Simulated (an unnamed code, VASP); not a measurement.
## Na: VASP beside the unnamed code

Contents of POSCAR:

```
Na
1.0
    3.7670009976      0.0000000000      0.0000000000
   -1.8835004988      3.2623185600      0.0000000000
    0.0000000000      0.0000000000      6.3078500000
Na
2
Direct
    0.3333333333      0.6666666667      0.2500000000
    0.6666666667      0.3333333333      0.7500000000
```

File INCAR.step1:

```
SYSTEM = Na
PREC = Accurate
ENCUT = 520
ISMEAR = 0
SIGMA = 0.15
LREAL = .FALSE.
LASPH = .TRUE.
NELM = 80
NBANDS = 14
GGA = PE
ALGO = Normal
EDIFF = 1E-4
LWAVE = .TRUE.
LCHARG = .FALSE.
```

The input INCAR.step2:

```
SYSTEM = Na
PREC = Accurate
ENCUT = 520
EDIFF = 1E-6
ISMEAR = 0
SIGMA = 0.15
LREAL = .FALSE.
LASPH = .TRUE.
NELM = 80
ALGO = Normal
ISIF = 2
LWAVE = .FALSE.
LCHARG = .FALSE.
METAGGA = R2SCAN
LMIXTAU = .TRUE.
NBANDS = 14
ISTART = 1
```

File KPOINTS:

```
regular mesh
0
G
  12 12 8
  0 0 0
```

Input for the unnamed code:

```yaml
crystal:
  lattice:
    - [3.7670009976, 0.0, 0.0]
    - [-1.8835004988, 3.26231856, 0.0]
    - [0.0, 0.0, 6.30785]
  atoms:
    - { symbol: Na, position: [0.3333333333, 0.6666666667, 0.25] }
    - { symbol: Na, position: [0.6666666667, 0.3333333333, 0.75] }
basis:
  ecutwfc: 500
kpoints:
  mp_grid: { grid: [12, 12, 8] }
hamiltonian:
  xc: r2scan
scf:
  occupations: { method: gaussian, width: 0.15 }
output:
  forces: true
  stress: true
  eigenvalues: true
```

Change from the starting cell: strain +0.000 along x and y, +0.025 along z, atoms carried along.

Alike in both runs: task single point; functional r2SCAN; k mesh 12 × 12 × 8; occupations gaussian, width 0.15 eV; no spin polarisation.

|  | VASP | unnamed code |
| --- | --- | --- |
| version | VASP 6.6.1 | unnamed code |
| potentials or method | VASP PAW PBE potentials, release 64 (Na_pv) | scalar-relativistic, plane waves, PAW |
| plane-wave cutoff (eV) | 520 | 500 |
| valence electrons in the cell | 14 | 18 |

```csv
,VASP,unnamed code,unnamed code less VASP
gap on the k mesh at the Fermi level (eV),none,none,-
pressure (GPa),-0.1,-0.2,-0.09
"traceless stress, the component that is largest in VASP (GPa)",-0.29,-0.28,+0.012
```

VASP's potentials were made for PBE, not for r2SCAN. A gap of «none» marks a metal or a gap that the smearing closes. VASP's potentials hold 14 valence electrons a cell and the unnamed code's 18, so a difference there can come from the potentials and not from the codes.

Cost of the runs:

|  | VASP | unnamed code |
| --- | --- | --- |
| wall time | not given | 10 s |
| run on | 1 core | 1 thread |
| processor | virtual AMD Turin | Arm Neoverse V1 |
| launch command | `mpirun -np 1 vasp_std > vasp.out` | `dft run input.yaml --threads 1 --pin off --max-ram 2560MiB --backend cpu --events-out ev --progress --plain --runs-dir out` |

Each run was timed once on a shared host, so it is rough. A time includes anything else that the run computed. The unnamed code was a development build.
